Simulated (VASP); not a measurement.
# BaTiO3 (Pm-3m) in VASP: single point with PBE

Aim: the single point of BaTiO3 with PBE.

Program: VASP 6.6.1. These are calculated values, not measurements. Logs are shortened: lines on timing, memory, paths and dates and some standing lists are left out, and cuts for length are marked.

## (1) The cell of the first run

It takes space group Pm-3m (No. 221, cubic). The conventional cell has a = 4.019 Å, b = 4.019 Å, c = 4.019 Å, α = 90.00°, β = 90.00°, γ = 90.00°. Within 3.7 Å of Ba (site symmetry m-3m) lie 12 O at 2.84 Å and 8 Ti at 3.48 Å. Ti (site symmetry m-3m) has 6 O at 2.01 Å within 2.7 Å. O (site symmetry 4/mmm) has 2 Ti at 2.01 Å within 2.7 Å.

## (2) Single point, PBE

Input file INCAR:

```
PREC = Accurate ; ENCUT = 600
EDIFF = 1E-6 ; ISMEAR = 0
SIGMA = 0.02 ; LREAL = F
LASPH = T ; NELM = 120
ALGO = Normal ; ISIF = 2
LWAVE = F ; LCHARG = T
GGA = PE ; LELF = T
LVHAR = T ; NBANDS = 28
GGA_COMPAT = F
```

Input file KPOINTS:

```
Automatic mesh
0
Gamma
  8 8 8
```

Input file POSCAR:

```
BaTiO3
1.0
    4.0194532082      0.0000000000      0.0000000000
    0.0000000000      4.0194532082      0.0000000000
    0.0000000000      0.0000000000      4.0194532082
Ba Ti O
1 1 3
Direct
    0.0000000000      0.0000000000      0.0000000000
    0.5000000000      0.5000000000      0.5000000000
    0.5000000000      0.5000000000      0.0000000000
    0.0000000000      0.5000000000      0.5000000000
    0.5000000000      0.0000000000      0.5000000000
```

Potentials or basis: VASP PAW PBE potentials, release 64 (Ba_sv, Ti_sv, O).

Started as:

```console
> cat potpaw_PBE.64/Ba_sv/POTCAR potpaw_PBE.64/Ti_sv/POTCAR potpaw_PBE.64/O/POTCAR > POTCAR
> mpirun -np 1 vasp_std > vasp.out
```

OUTCAR:

```text
PREC = Accurate
   ENCUT = 600
   EDIFF = 1E-6
   ISMEAR = 0
   LREAL = F
   LASPH = T
   NELM = 120
   ISIF = 2
   GGA = PE

 ion  position               nearest neighbor table
   1  0.000  0.000  0.000-   3 2.84   4 2.84   5 2.84   4 2.84   5 2.84   3 2.84   4 2.84   4 2.84
                             3 2.84   5 2.84   5 2.84   3 2.84   2 3.48   2 3.48   2 3.48   2 3.48
   2  0.500  0.500  0.500-   3 2.01   4 2.01   5 2.01   3 2.01   5 2.01   4 2.01   1 3.48   1 3.48
                             1 3.48   1 3.48   1 3.48   1 3.48   1 3.48   1 3.48
   3  0.500  0.500  0.000-   2 2.01   2 2.01   1 2.84   1 2.84   1 2.84   1 2.84
   4  0.000  0.500  0.500-   2 2.01   2 2.01   1 2.84   1 2.84   1 2.84   1 2.84
   5  0.500  0.000  0.500-   2 2.01   2 2.01   1 2.84   1 2.84   1 2.84   1 2.84

  LATTYP: Found a simple cubic cell.
 ALAT       =     4.0194532082

  Lattice vectors:

 A1 = (   4.0194532082,   0.0000000000,   0.0000000000)
 A2 = (   0.0000000000,   4.0194532082,   0.0000000000)
 A3 = (   0.0000000000,   0.0000000000,   4.0194532082)

Analysis of symmetry for initial positions (statically):
=====================================================================
 Subroutine PRICEL returns:
 Original cell was already a primitive cell.

 Routine SETGRP: Setting up the symmetry group for a
 simple cubic supercell.

 Subroutine GETGRP returns: Found 48 space group operations
 (whereof 48 operations were pure point group operations)
 out of a pool of 48 trial point group operations.

The static configuration has the point symmetry O_h .

Analysis of symmetry for dynamics (positions and initial velocities):
=====================================================================
 Subroutine PRICEL returns:
 Original cell was already a primitive cell.

 Routine SETGRP: Setting up the symmetry group for a
 simple cubic supercell.

 Subroutine GETGRP returns: Found 48 space group operations
 (whereof 48 operations were pure point group operations)
 out of a pool of 48 trial point group operations.

The dynamic configuration has the point symmetry O_h .

 Subroutine INISYM returns: Found 48 space group operations
 (whereof 48 operations are pure point group operations),
 and found     1 'primitive' translations

----------------------------------------------------------------------------------------

                                     Primitive cell

  volume of cell :      64.9383

  direct lattice vectors                    reciprocal lattice vectors
     4.019453208  0.000000000  0.000000000     0.248790059  0.000000000  0.000000000
     0.000000000  4.019453208  0.000000000     0.000000000  0.248790059  0.000000000
     0.000000000  0.000000000  4.019453208     0.000000000  0.000000000  0.248790059

  length of vectors
     4.019453208  4.019453208  4.019453208     0.248790059  0.248790059  0.248790059

  position of ions in fractional coordinates (direct lattice)
     0.000000000  0.000000000  0.000000000
     0.500000000  0.500000000  0.500000000
     0.500000000  0.500000000  0.000000000
     0.000000000  0.500000000  0.500000000
     0.500000000  0.000000000  0.500000000

  ion indices of the primitive-cell ions
   primitive index   ion index
                 1           1
                 2           2
                 3           3
                 4           4
                 5           5

----------------------------------------------------------------------------------------

 KPOINTS: Automatic mesh

Automatic generation of k-mesh.
 Grid dimensions read from file:
 generate k-points for:    8    8    8

 Generating k-lattice:

  Cartesian coordinates                     Fractional coordinates (reciprocal lattice)
     0.031098757  0.000000000  0.000000000     0.125000000  0.000000000  0.000000000
     0.000000000  0.031098757  0.000000000     0.000000000  0.125000000  0.000000000
     0.000000000  0.000000000  0.031098757     0.000000000  0.000000000  0.125000000

  Length of vectors
     0.031098757  0.031098757  0.031098757

  Shift w.r.t. Gamma in fractional coordinates (k-lattice)
     0.000000000  0.000000000  0.000000000

 Subroutine IBZKPT returns following result:
 ===========================================

 Found     35 irreducible k-points:

 Following reciprocal coordinates:
            Coordinates               Weight
  0.000000  0.000000  0.000000      1.000000
  0.125000  0.000000  0.000000      6.000000
  0.250000  0.000000  0.000000      6.000000
  0.375000  0.000000  0.000000      6.000000
  0.500000  0.000000  0.000000      3.000000
  0.125000  0.125000  0.000000     12.000000
[... 16 lines left out ...]
  0.375000  0.375000  0.125000     24.000000
  0.500000  0.375000  0.125000     24.000000
 [... further k-points ...]
   k-points           NKPTS =     35   k-points in BZ     NKDIM =     35   number of bands    NBANDS=     28
   number of dos      NEDOS =    301   number of ions     NIONS =      5
   total plane-waves  NPLWV =  32768
   dimension x,y,z NGX =    32 NGY =   32 NGZ =   32
   dimension x,y,z NGXF=    64 NGYF=   64 NGZF=   64
   ions per type =               1   1   3
   NGX,Y,Z   is equivalent  to a cutoff of  13.24, 13.24, 13.24 a.u.
   NGXF,Y,Z  is equivalent  to a cutoff of  26.47, 26.47, 26.47 a.u.
 SYSTEM =  unknown system
   PREC   = accura    normal or accurate (medium, high low for compatibility)
   ISTART =      0    job   : 0-new  1-cont  2-samecut
   ICHARG =      2    charge: 1-file 2-atom 10-const
   ISPIN  =      1    spin polarized calculation?
   LNONCOLLINEAR =      F non collinear calculations
   LSORBIT =      F    spin-orbit coupling
   LASPH  =      T    aspherical Exc in radial PAW
   ENCUT  =  600.0 eV  44.10 Ry    6.64 a.u.   8.03  8.03  8.03*2*pi/ulx,y,z
   NELM   =    120;   NELMIN=  2; NELMDL= -5     # of ELM steps
   EDIFF  = 0.1E-05   stopping-criterion for ELM
   LREAL  =      F    real-space projection
   EDIFFG = 0.1E-04   stopping-criterion for IOM
   NSW    =      0    number of steps for IOM
   IBRION =     -1    ionic relax: 0-MD 1-quasi-New 2-CG
   NFREE  =      0    steps in history (QN), initial steepest desc. (CG)
   ISIF   =      2    stress and relaxation
   ISYM   =      2    0-nonsym 1-usesym 2-fastsym
   POTIM  = 0.5000    time-step for ionic-motion
   TEBEG  =    0.0;   TEEND  =   0.0 temperature during run
   PSTRESS=    0.0 pullay stress
   NELECT =      40.0000    total number of electrons
   NUPDOWN=      -1.0000    fix difference up-down
   EMIN   =  10.00;   EMAX   =-10.00  energy-range for DOS
   EFERMI =   0.00;   METHOD = LEGACY
   ISMEAR =     0;   SIGMA  =   0.02  broadening in eV -4-tet -1-fermi 0-gaus
   EFERMI_NEDOS =   21; number of points for ismear=-14 and -15
   IALGO  =     38    algorithm
   IMIX   =      4    mixing-type and parameters
     AMIX     =   0.40;   BMIX     =  1.00
     AMIX_MAG =   1.60;   BMIX_MAG =  1.00
  volume/ion in A,a.u.               =      12.99        87.65
  Fermi-wavevector in a.u.,A,eV,Ry     =   1.392925  2.632247 26.398583  1.940241
  Thomas-Fermi vector in A             =   2.516621
   LORBIT       =      0    0 simple, 1 ext, 2 COOP (PROOUT), +10 PAW based schemes
   GGA     = PE    functional components
   LHFCALC =     F    Hartree Fock is set to
   AEXX    =    0.0000 exact exchange contribution
   IVDW    =     0    specifies the selected vdW correction
   LEPSILON=     F    determine dielectric tensor
   LRPA    =     F    only Hartree local field effects (RPA)
 non-spin polarized calculation
 Gauss-broadening in eV      SIGMA  =   0.02
  energy-cutoff  :      600.00
  volume of cell :       64.94
 maximum number of plane-waves:      2216
   NGX = 17   NGY = 17   NGZ = 17

 number of electron      40.0000005 magnetization

 Free energy of the ion-electron system (eV)
  ---------------------------------------------------
  ext. energy  EPLUGINS =         0.00000000
  ---------------------------------------------------
  free energy    TOTEN  =       -39.98849550 eV

  energy without entropy =      -39.98849550  energy(sigma->0) =      -39.98849550

 E-fermi :   3.9795     XC(G=0): -11.1931

 val. band max:        3.7350273730   @ k =   0.5000   0.5000   0.5000
 cond. band min:       5.4552428974   @ k =   0.0000   0.0000   0.0000
 fundamental gap:      1.7202155244
 Fermi energy:         3.9794679056

 k-point     1 :       0.0000    0.0000    0.0000
  band No.  band energies     occupation
      1     -52.9558      2.00000
      2     -29.1603      2.00000
      3     -29.1603      2.00000
      4     -29.1603      2.00000
      5     -21.1069      2.00000
      6     -13.1290      2.00000
[... 20 lines left out ...]
     27       8.7726      0.00000
     28      10.9822      0.00000

 k-point     2 :       0.1250    0.0000    0.0000
  band No.  band energies     occupation
      1     -52.9557      2.00000
      2     -29.1675      2.00000
      3     -29.1600      2.00000
      4     -29.1600      2.00000
      5     -21.0909      2.00000
      6     -13.1345      2.00000
[... 20 lines left out ...]
     27       9.0759      0.00000
     28      11.3547      0.00000

 k-point     3 :       0.2500    0.0000    0.0000
  band No.  band energies     occupation
      1     -52.9553      2.00000
      2     -29.1848      2.00000
      3     -29.1594      2.00000
      4     -29.1594      2.00000
      5     -21.0519      2.00000
      6     -13.1912      2.00000
[... 20 lines left out ...]
     27       9.8736      0.00000
     28      12.0458      0.00000

 k-point     4 :       0.3750    0.0000    0.0000
  band No.  band energies     occupation
      1     -52.9550      2.00000
      2     -29.2021      2.00000
      3     -29.1587      2.00000
      4     -29.1587      2.00000
      5     -21.0121      2.00000
      6     -13.2877      2.00000
[... 578 lines left out ...]
     27      12.0174      0.00000
     28      12.1701      0.00000

 k-point    23 :       0.3750    0.3750    0.1250
  band No.  band energies     occupation
      1     -52.9541      2.00000
      2     -29.1994      2.00000
      3     -29.1991      2.00000
      4     -29.1642      2.00000
      5     -20.9357      2.00000
      6     -12.8535      2.00000
[... 20 lines left out ...]
     27      11.9215      0.00000
     28      12.5413      0.00000

 k-point    24 :       0.5000    0.3750    0.1250
  band No.  band energies     occupation
      1     -52.9539      2.00000
      2     -29.2062      2.00000
      3     -29.1988      2.00000
      4     -29.1639      2.00000
      5     -20.9244      2.00000
      6     -12.7982      2.00000
[... 20 lines left out ...]
     27      11.8656      0.00000
     28      12.6595      0.00000

 [... further k-points ...]
[... 5 lines left out ...]
  --------------------------------------------------------------------------------------
  -------------------------------------------------------------------------------------
  Total        0.6182958      0.6182958      0.6182958     -0.0000000      0.0000000     -0.0000000
  in kB       15.2547793     15.2547793     15.2547793     -0.0000000      0.0000000     -0.0000000
  external PRESSURE =      15.2547793 kB  Pullay stress =       0.0000000 kB

 VOLUME and BASIS-vectors are now :
 -----------------------------------------------------------------------------
  energy-cutoff  :      600.00
  volume of cell :       64.94
      direct lattice vectors                 reciprocal lattice vectors
     4.019453208  0.000000000  0.000000000     0.248790059  0.000000000  0.000000000
     0.000000000  4.019453208  0.000000000     0.000000000  0.248790059  0.000000000
     0.000000000  0.000000000  4.019453208     0.000000000  0.000000000  0.248790059

 POSITION                                       TOTAL-FORCE (eV/Angst)
 -----------------------------------------------------------------------------------
      0.00000      0.00000      0.00000         0.000000      0.000000      0.000000
      2.00973      2.00973      2.00973         0.000000      0.000000      0.000000
      2.00973      2.00973      0.00000         0.000000      0.000000      0.000000
      0.00000      2.00973      2.00973         0.000000      0.000000      0.000000
      2.00973      0.00000      2.00973         0.000000      0.000000      0.000000
 -----------------------------------------------------------------------------------
    total drift:                                0.000000     -0.000000     -0.000000

  FREE ENERGIE OF THE ION-ELECTRON SYSTEM (eV)
  ---------------------------------------------------
  free  energy   TOTEN  =       -39.9884955018 eV

  energy  without entropy=      -39.9884955018  energy(sigma->0) =      -39.98849550
```

It took 83 s on 1 thread of AMD EPYC 7R43 (Zen 3), shared host; peak memory 0.2 GiB.

Results:

```
Free energy            : -39.9885 eV
Pressure               : 1.5 GPa
Band gap on the k mesh : 1.72 eV (least direct gap 1.88 eV)
```

Levels at points of the mesh, in eV from the valence-band top:
```tsv
k point	band 17	band 18	band 19	band 20	band 21	band 22	band 23	band 24
(0.00, 0.00, 0.00)	-1.07	-0.16	-0.16	-0.16	1.72	1.72	1.72	3.82
(0.50, 0.00, 0.00)	-1.81	-1.81	-0.71	-0.71	1.87	3.42	3.42	3.82
(0.50, 0.50, 0.00)	-1.72	-0.88	-0.88	-0.09	3.43	3.43	3.84	4.65
(0.50, 0.50, 0.50)	-2.41	0.00	0.00	0.00	4.08	4.08	4.08	6.67
```

Caveat: spin-orbit coupling is left out, which moves the levels of the heavy elements. A k mesh can miss the band edges.
